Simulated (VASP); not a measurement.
# ReSe (F-43m) in VASP: single point with PBE

Aim: the single point of ReSe with PBE.

Program: VASP 6.6.1. These are calculated values, not measurements. Logs are shortened: lines on timing, memory, paths and dates and some standing lists are left out, and cuts for length are marked.

## (1) The cell of the first run

The structure is cubic, space group F-43m (No. 216). Conventional cell: a = 5.720 Å, b = 5.720 Å, c = 5.720 Å, α = 90.00°, β = 90.00°, γ = 90.00°. Within 3.3 Å of Se (site symmetry -43m) lie 4 Re at 2.48 Å. Within 3.3 Å of Re (site symmetry -43m) lie 4 Se at 2.48 Å.

## (2) Single point, PBE

Input file INCAR:

```
SYSTEM = ReSe
PREC = Accurate ; ENCUT = 600
EDIFF = 1E-6 ; ISMEAR = 0
SIGMA = 0.069 ; LREAL = .FALSE.
LASPH = .TRUE. ; NELM = 120
ALGO = Normal ; ISIF = 2
LWAVE = .FALSE. ; LCHARG = .FALSE.
GGA = PE ; NBANDS = 14
GGA_COMPAT = .FALSE.
```

Input file KPOINTS:

```
Automatic mesh
0
G
  10 10 10
  0 0 0
```

Input file POSCAR:

```
ReSe
1.0
    0.0000000000      2.8599540000      2.8599540000
    2.8599540000      0.0000000000      2.8599540000
    2.8599540000      2.8599540000      0.0000000000
Se Re
1 1
Direct
    0.0000000000      0.0000000000      0.0000000000
    0.2500000000      0.2500000000      0.2500000000
```

Potentials or basis: VASP PAW PBE potentials, release 64 (Se, Re).

Run with:

```console
cat potpaw_PBE.64/Se/POTCAR potpaw_PBE.64/Re/POTCAR > POTCAR
mpirun -np 1 vasp_std > vasp.out
```

OUTCAR:

```text
SYSTEM = ReSe
   PREC = Accurate
   ENCUT = 600
   EDIFF = 1E-6
   ISMEAR = 0
   LREAL = .FALSE.
   LASPH = .TRUE.
   NELM = 120
   ISIF = 2
   GGA = PE

 ion  position               nearest neighbor table
   1  0.000  0.000  0.000-   2 2.48   2 2.48   2 2.48   2 2.48
   2  0.250  0.250  0.250-   1 2.48   1 2.48   1 2.48   1 2.48

  LATTYP: Found a face centered cubic cell.
 ALAT       =     5.7199080000

  Lattice vectors:

 A1 = (   0.0000000000,   2.8599540000,   2.8599540000)
 A2 = (   2.8599540000,   0.0000000000,   2.8599540000)
 A3 = (   2.8599540000,   2.8599540000,   0.0000000000)

Analysis of symmetry for initial positions (statically):
=====================================================================
 Subroutine PRICEL returns:
 Original cell was already a primitive cell.

 Routine SETGRP: Setting up the symmetry group for a
 face centered cubic supercell.

 Subroutine GETGRP returns: Found 24 space group operations
 (whereof 24 operations were pure point group operations)
 out of a pool of 48 trial point group operations.

The static configuration has the point symmetry T_d .

Analysis of symmetry for dynamics (positions and initial velocities):
=====================================================================
 Subroutine PRICEL returns:
 Original cell was already a primitive cell.

 Routine SETGRP: Setting up the symmetry group for a
 face centered cubic supercell.

 Subroutine GETGRP returns: Found 24 space group operations
 (whereof 24 operations were pure point group operations)
 out of a pool of 48 trial point group operations.

The dynamic configuration has the point symmetry T_d .

 Subroutine INISYM returns: Found 24 space group operations
 (whereof 24 operations are pure point group operations),
 and found     1 'primitive' translations

----------------------------------------------------------------------------------------

                                     Primitive cell

  volume of cell :      46.7851

  direct lattice vectors                    reciprocal lattice vectors
     0.000000000  2.859954000  2.859954000    -0.174827987  0.174827987  0.174827987
     2.859954000  0.000000000  2.859954000     0.174827987 -0.174827987  0.174827987
     2.859954000  2.859954000  0.000000000     0.174827987  0.174827987 -0.174827987

  length of vectors
     4.044585735  4.044585735  4.044585735     0.302810956  0.302810956  0.302810956

  position of ions in fractional coordinates (direct lattice)
     0.000000000  0.000000000  0.000000000
     0.250000000  0.250000000  0.250000000

  ion indices of the primitive-cell ions
   primitive index   ion index
                 1           1
                 2           2

----------------------------------------------------------------------------------------

 KPOINTS: Automatic mesh

Automatic generation of k-mesh.
 Grid dimensions read from file:
 generate k-points for:   10   10   10

 Generating k-lattice:

  Cartesian coordinates                     Fractional coordinates (reciprocal lattice)
    -0.017482799  0.017482799  0.017482799     0.100000000  0.000000000  0.000000000
     0.017482799 -0.017482799  0.017482799     0.000000000  0.100000000  0.000000000
     0.017482799  0.017482799 -0.017482799     0.000000000  0.000000000  0.100000000

  Length of vectors
     0.030281096  0.030281096  0.030281096

  Shift w.r.t. Gamma in fractional coordinates (k-lattice)
     0.000000000  0.000000000  0.000000000

 Subroutine IBZKPT returns following result:
 ===========================================

 Found     47 irreducible k-points:

 Following reciprocal coordinates:
            Coordinates               Weight
  0.000000  0.000000  0.000000      1.000000
  0.100000  0.000000  0.000000      8.000000
  0.200000  0.000000  0.000000      8.000000
  0.300000  0.000000  0.000000      8.000000
  0.400000  0.000000  0.000000      8.000000
  0.500000  0.000000  0.000000      4.000000
[... 16 lines left out ...]
  0.300000  0.300000  0.000000      6.000000
  0.400000  0.300000  0.000000     24.000000
 [... further k-points ...]
   k-points           NKPTS =     47   k-points in BZ     NKDIM =     47   number of bands    NBANDS=     14
   number of dos      NEDOS =    301   number of ions     NIONS =      2
   total plane-waves  NPLWV =  32768
   dimension x,y,z NGX =    32 NGY =   32 NGZ =   32
   dimension x,y,z NGXF=    64 NGYF=   64 NGZF=   64
   ions per type =               1   1
   NGX,Y,Z   is equivalent  to a cutoff of  13.15, 13.15, 13.15 a.u.
   NGXF,Y,Z  is equivalent  to a cutoff of  26.31, 26.31, 26.31 a.u.
 SYSTEM =  ReSe
   PREC   = accura    normal or accurate (medium, high low for compatibility)
   ISTART =      0    job   : 0-new  1-cont  2-samecut
   ICHARG =      2    charge: 1-file 2-atom 10-const
   ISPIN  =      1    spin polarized calculation?
   LNONCOLLINEAR =      F non collinear calculations
   LSORBIT =      F    spin-orbit coupling
   LASPH  =      T    aspherical Exc in radial PAW
   ENCUT  =  600.0 eV  44.10 Ry    6.64 a.u.   8.08  8.08  8.08*2*pi/ulx,y,z
   NELM   =    120;   NELMIN=  2; NELMDL= -5     # of ELM steps
   EDIFF  = 0.1E-05   stopping-criterion for ELM
   LREAL  =      F    real-space projection
   EDIFFG = 0.1E-04   stopping-criterion for IOM
   NSW    =      0    number of steps for IOM
   IBRION =     -1    ionic relax: 0-MD 1-quasi-New 2-CG
   NFREE  =      0    steps in history (QN), initial steepest desc. (CG)
   ISIF   =      2    stress and relaxation
   ISYM   =      2    0-nonsym 1-usesym 2-fastsym
   POTIM  = 0.5000    time-step for ionic-motion
   TEBEG  =    0.0;   TEEND  =   0.0 temperature during run
   PSTRESS=    0.0 pullay stress
   NELECT =      13.0000    total number of electrons
   NUPDOWN=      -1.0000    fix difference up-down
   EMIN   =  10.00;   EMAX   =-10.00  energy-range for DOS
   EFERMI =   0.00;   METHOD = LEGACY
   ISMEAR =     0;   SIGMA  =   0.07  broadening in eV -4-tet -1-fermi 0-gaus
   EFERMI_NEDOS =   21; number of points for ismear=-14 and -15
   IALGO  =     38    algorithm
   IMIX   =      4    mixing-type and parameters
     AMIX     =   0.40;   BMIX     =  1.00
     AMIX_MAG =   1.60;   BMIX_MAG =  1.00
  volume/ion in A,a.u.               =      23.39       157.86
  Fermi-wavevector in a.u.,A,eV,Ry     =   1.068284  2.018765 15.527399  1.141232
  Thomas-Fermi vector in A             =   2.203928
   LORBIT       =      0    0 simple, 1 ext, 2 COOP (PROOUT), +10 PAW based schemes
   GGA     = PE    functional components
   LHFCALC =     F    Hartree Fock is set to
   AEXX    =    0.0000 exact exchange contribution
   IVDW    =     0    specifies the selected vdW correction
   LEPSILON=     F    determine dielectric tensor
   LRPA    =     F    only Hartree local field effects (RPA)
 non-spin polarized calculation
 Gauss-broadening in eV      SIGMA  =   0.07
  energy-cutoff  :      600.00
  volume of cell :       46.79
 maximum number of plane-waves:      1588
   NGX = 17   NGY = 17   NGZ = 17

 number of electron      13.0000000 magnetization

 Free energy of the ion-electron system (eV)
  ---------------------------------------------------
  ext. energy  EPLUGINS =         0.00000000
  ---------------------------------------------------
  free energy    TOTEN  =       -14.10668322 eV

  energy without entropy =      -14.09963466  energy(sigma->0) =      -14.10315894

 E-fermi :   4.0187     XC(G=0): -10.1605

 val. band max:        4.0094552015   @ k =   0.5000   0.3000   0.1000
 cond. band min:       4.0401125192   @ k =  -0.3000   0.3000   0.1000
 fundamental gap:      0.0306573177
 Fermi energy:         4.0186507606

 k-point     1 :       0.0000    0.0000    0.0000
  band No.  band energies     occupation
      1     -10.8372      2.00000
      2      -0.8868      2.00000
      3      -0.8868      2.00000
      4      -0.8868      2.00000
      5       3.3024      2.00000
      6       3.3024      2.00000
      7       4.7275      0.00000
      8       8.1899      0.00000
      9       8.1899      0.00000
     10       8.1900      0.00000
     11      11.1302      0.00000
     12      11.1302      0.00000
     13      11.1302      0.00000
     14      15.5742      0.00000

 k-point     2 :       0.1000    0.0000    0.0000
  band No.  band energies     occupation
      1     -10.7760      2.00000
      2      -1.0454      2.00000
      3      -0.8466      2.00000
      4      -0.8466      2.00000
      5       3.2696      2.00000
      6       3.2696      2.00000
      7       5.0692      0.00000
      8       7.7091      0.00000
      9       8.0759      0.00000
     10       8.0759      0.00000
     11      10.7722      0.00000
     12      11.2706      0.00000
     13      11.2706      0.00000
     14      15.9379      0.00000

 k-point     3 :       0.2000    0.0000    0.0000
  band No.  band energies     occupation
      1     -10.6119      2.00000
      2      -1.3799      2.00000
      3      -0.7457      2.00000
      4      -0.7457      2.00000
      5       3.2307      2.00000
      6       3.2307      2.00000
      7       5.7066      0.00000
      8       6.6952      0.00000
      9       7.6829      0.00000
     10       7.6829      0.00000
     11      10.3899      0.00000
     12      11.6877      0.00000
     13      11.6877      0.00000
     14      15.7811      0.00000
[... 324 lines left out ...]
 k-point    23 :       0.3000    0.3000    0.0000
  band No.  band energies     occupation
      1     -10.2528      2.00000
      2      -1.9919      2.00000
      3      -0.3454      2.00000
      4      -0.3454      2.00000
      5       2.4419      2.00000
      6       3.7666      2.00000
      7       5.4191      0.00000
      8       5.7357      0.00000
      9       5.7357      0.00000
     10       8.1333      0.00000
     11      10.1554      0.00000
     12      13.4982      0.00000
     13      13.4982      0.00000
     14      13.8920      0.00000

 k-point    24 :       0.4000    0.3000    0.0000
  band No.  band energies     occupation
      1     -10.1108      2.00000
      2      -2.0781      2.00000
      3      -0.2868      2.00000
      4      -0.2094      2.00000
      5       2.4613      2.00000
      6       3.8508      1.99942
      7       4.2839      0.00000
      8       5.3211      0.00000
      9       5.6028      0.00000
     10       8.9439      0.00000
     11      10.4027      0.00000
     12      13.0582      0.00000
     13      13.9462      0.00000
     14      14.9339      0.00000

 [... further k-points ...]

------------------------ aborting loop because EDIFF is reached ----------------------------------------

  FORCE on cell =-STRESS in cart. coord.  units (eV):
  Direction    XX          YY          ZZ          XY          YZ          ZX
  --------------------------------------------------------------------------------------
  -------------------------------------------------------------------------------------
  Total       -2.9291771     -2.9291771     -2.9291771      0.0000000      0.0000000      0.0000000
  in kB     -100.3111169   -100.3111169   -100.3111169      0.0000000      0.0000000      0.0000000
  external PRESSURE =    -100.3111169 kB  Pullay stress =       0.0000000 kB

 VOLUME and BASIS-vectors are now :
 -----------------------------------------------------------------------------
  energy-cutoff  :      600.00
  volume of cell :       46.79
      direct lattice vectors                 reciprocal lattice vectors
     0.000000000  2.859954000  2.859954000    -0.174827987  0.174827987  0.174827987
     2.859954000  0.000000000  2.859954000     0.174827987 -0.174827987  0.174827987
     2.859954000  2.859954000  0.000000000     0.174827987  0.174827987 -0.174827987

 POSITION                                       TOTAL-FORCE (eV/Angst)
 -----------------------------------------------------------------------------------
      0.00000      0.00000      0.00000        -0.000000     -0.000000     -0.000000
      1.42998      1.42998      1.42998         0.000000      0.000000      0.000000
 -----------------------------------------------------------------------------------
    total drift:                               -0.000000     -0.000000     -0.000000

  FREE ENERGIE OF THE ION-ELECTRON SYSTEM (eV)
  ---------------------------------------------------
  free  energy   TOTEN  =       -14.1066832237 eV

  energy  without entropy=      -14.0996346561  energy(sigma->0) =      -14.10315894
```

Run time: 24 s. Hardware: 1 thread of Intel Xeon (Emerald Rapids), shared host; peak memory 0.2 GiB.

What came out:

| Property | Result |
| --- | --- |
| Free energy | -14.1067 eV |
| Pressure | -10.0 GPa |
| Band gap on the k mesh | zero (an odd number of electrons rules out a gap without spin polarisation) |

Levels at points of the mesh, in eV from the Fermi level:
| k point | band 4 | band 5 | band 6 | band 7 | band 8 | band 9 |
| --- | --- | --- | --- | --- | --- | --- |
| (0.00, 0.00, 0.00) | -4.91 | -0.72 | -0.72 | 0.71 | 4.17 | 4.17 |
| (0.50, 0.00, 0.00) | -4.55 | -0.41 | -0.41 | -0.40 | 2.08 | 2.08 |
| (0.50, 0.50, 0.00) | -3.93 | -1.51 | -0.63 | 0.03 | 0.55 | 0.55 |

Caveat: the cell stands under tension; spin-orbit coupling is left out, which moves the levels of the heavy elements; an odd number of electrons without spin polarisation forces a metal; a magnetic or distorted state may lie lower.

The gap in the log of VASP goes by the Fermi energy; the results here count the filled bands.